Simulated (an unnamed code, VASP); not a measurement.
## Two plane-wave programs on TeI6

```xyz
7
Lattice="6.6751 0.0000 0.0000 0.0000 6.6751 0.0000 0.0000 0.0000 6.6751" Properties=species:S:1:pos:R:3 pbc="T T T"
Te    3.3376    3.3376    3.3376
I     0.0000    3.3376    3.3376
I     3.3376    0.0000    3.3376
I     3.3376    3.3376    0.0000
I     3.3376    0.0000    0.0000
I     0.0000    3.3376    0.0000
I     0.0000    0.0000    3.3376
```

Alike in both runs: functional PBE; k mesh 4 × 4 × 4; occupations gaussian, width 0.1 eV; no spin polarisation.

The unnamed code relaxed the structure, and its values are those at the end. VASP's run is a single point on that final structure, the one shown.

```csv
,VASP,unnamed code
version,VASP 6.6.1,unnamed code
potentials or method,"VASP PAW PBE potentials, release 64 (Te, I)","scalar-relativistic, plane waves, PAW"
plane-wave cutoff (eV),520,420
valence electrons in the cell,48,118
```

|  | VASP | unnamed code | unnamed code less VASP |
| --- | --- | --- | --- |
| gap on the k mesh at the Fermi level (eV) | none | none | - |
| pressure (GPa) | -0.2 | -0.2 | +0.03 |

A gap of «none» marks a metal or a gap that the smearing closes. With one functional, cell and mesh, what is left measures potentials, basis and numerics. VASP's potentials hold 48 valence electrons a cell and the unnamed code's 118, so a difference there can come from the potentials and not from the codes.

Neither program's run includes spin-orbit coupling.

How long it took:

|  | unnamed code | VASP |
| --- | --- | --- |
| wall time | 45 s | not given |
| run on | 1 thread | 1 core |
| processor | Arm Neoverse V2 | Intel Xeon 6975P-C (Granite Rapids) |
| launch command | `dft run input.yaml --threads 1 --pin off --max-ram 2048MiB --backend cpu --events-out ev --progress --plain --runs-dir out` | `mpirun -np 1 vasp_std > vasp.out` |

Each run was timed once on a shared host, so it is rough. The unnamed code's time covers its whole relaxation, of 3 steps. The unnamed code was a development build.
